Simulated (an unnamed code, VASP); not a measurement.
**InBi in VASP and in the unnamed code**

```xyz
2
Lattice="0.0000 3.3835 3.3835 3.3835 0.0000 3.3835 3.3835 3.3835 0.0000" Properties=species:S:1:pos:R:3 pbc="T T T"
In    0.0846    0.0846    0.0846
Bi    4.9907    4.9907    4.9907
```

Change from the starting cell: shortest bond scaled by 1.1, LAPW.

Alike in both runs: task single point; functional PBEsol; k mesh 8 × 8 × 8; occupations fermi-dirac, width 0.05 eV; no spin polarisation.

```csv
,VASP,unnamed code
version,VASP 6.6.1,unnamed code
potentials or method,"VASP PAW PBE potentials, release 64 (In_d, Bi_d), cutoff 520 eV","all-electron LAPW, scalar-relativistic"
```

|  | VASP | unnamed code | unnamed code less VASP |
| --- | --- | --- | --- |
| pressure (GPa) | 0.0 | 0.1 | +0.06 |
| traceless stress, the component that is largest in VASP (GPa) | -1.45 | -1.45 | 0.000 |
| rms of the force components (eV/Å) | 0.559 | 0.559 | -0.0003 |

VASP's potentials were made for PBE, not for PBEsol. Atom by atom the forces differ by 0.000 eV/Å (rms over components). The unnamed code ran all-electron here, and VASP with PAW potentials.

Neither program's run includes spin-orbit coupling.

Cost of the runs:

- unnamed code: 31 s of wall time on 1 thread of an Intel Xeon 6975P-C (Granite Rapids), started by `dft run input.yaml --threads 1 --pin off --max-ram 2048MiB --backend cpu --events-out ev --progress --plain --runs-dir out`.

Each time is that of a single run on a shared host, so it is rough. A time includes anything else that the run computed. The unnamed code was a development build. These times show the scale of the cost.
